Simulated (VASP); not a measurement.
Input of a VASP 6.6.1 run:

The input INCAR:

```
PREC = Accurate
ENCUT = 520
EDIFF = 1E-6
ISMEAR = 0
SIGMA = 0.01
LREAL = F
LASPH = T
NELM = 100
ALGO = Normal
ISIF = 2
LWAVE = F
LCHARG = F
GGA = PE
NBANDS = 24
```

File KPOINTS:

```
Automatic mesh
0
Gamma
  6 6 6
```

File POSCAR:

```
KRbF2
1.0
    2.0109356040      1.1610142123      6.5834865017
   -2.0109356040      1.1610142123      6.5834865017
    0.0000000000     -2.3220284246      6.5834865017
K Rb F
1 1 2
Direct
    1.0000000000      0.0000000000      0.0000000000
    0.5000000000      0.5000000000      0.5000000000
    0.2543184339      0.2543184339      0.2543184339
    0.7456815661      0.7456815661      0.7456815661
```

Potentials or basis: VASP PAW PBE potentials, release 64 (K_sv, Rb_sv, F).

Command:

```bash
$ cat potpaw_PBE.64/K_sv/POTCAR potpaw_PBE.64/Rb_sv/POTCAR potpaw_PBE.64/F/POTCAR > POTCAR
$ mpirun -np 1 vasp_std > vasp.out
```

(1) What does it give for the band gap on the k mesh?

(2) What does it give for the largest force?

Results:

(1) 5.44 eV.

(2) 0.024 eV/Å.

Run time: the PBE single point behind this (4 atoms in its input) took 3.7 min of wall time on one MPI rank of Intel Xeon Platinum 8375C (Ice Lake). The host was shared with other jobs, which can slow a run.
